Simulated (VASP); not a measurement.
Wanted: the native input for a VASP 6.6.1 run.

```
Task                   : single point
Functional             : PBE
Potentials or basis    : VASP PAW PBE potentials, release 64 (Pd)
Cutoff                 : 500 eV
k mesh                 : 22 × 22 × 22
Occupations            : fermi-dirac, width 0.1 eV
Spin                   : no spin polarisation
Dipole correction      : no
Further INCAR settings : ALGO = Normal; EDIFF = 1e-06; NBANDS = 11
```

The structure of Pd lies in POSCAR:

```
Pd
1.0
    0.0000000000      1.8911482461      1.8911482461
    1.8911482461      0.0000000000      1.8911482461
    1.8911482461      1.8911482461      0.0000000000
Pd
1
Direct
    0.0000000000      0.0000000000      0.0000000000
```

One way to write it, as run:

INCAR

```
SYSTEM = Pd
  PREC = Accurate
  ENCUT = 500
  EDIFF = 1E-6
  ISMEAR = -1
  SIGMA = 0.1
  LREAL = .False.
  LASPH = .True.
  NELM = 120
  ALGO = Normal
  ISIF = 2
  LWAVE = .False.
  LCHARG = .False.
  GGA = PE
  NBANDS = 11
  GGA_COMPAT = .False.
```

KPOINTS

```
Automatic mesh
0
Gamma
  22 22 22
  0 0 0
```

Potentials or basis: VASP PAW PBE potentials, release 64 (Pd).

Run with:

```sh
$ cat potpaw_PBE.64/Pd/POTCAR > POTCAR
$ mpirun -np 1 vasp_std > vasp.out
```

Results of the run:

The pressure is 29.5 GPa. The band gap on the k mesh is zero (bands 5 and 6 overlap by 1.85 eV).

Caveat: the cell stands under pressure.

Wall time 46 s on 1 thread of Intel Xeon 8481C, on a shared host, peak memory 0.16 GiB.
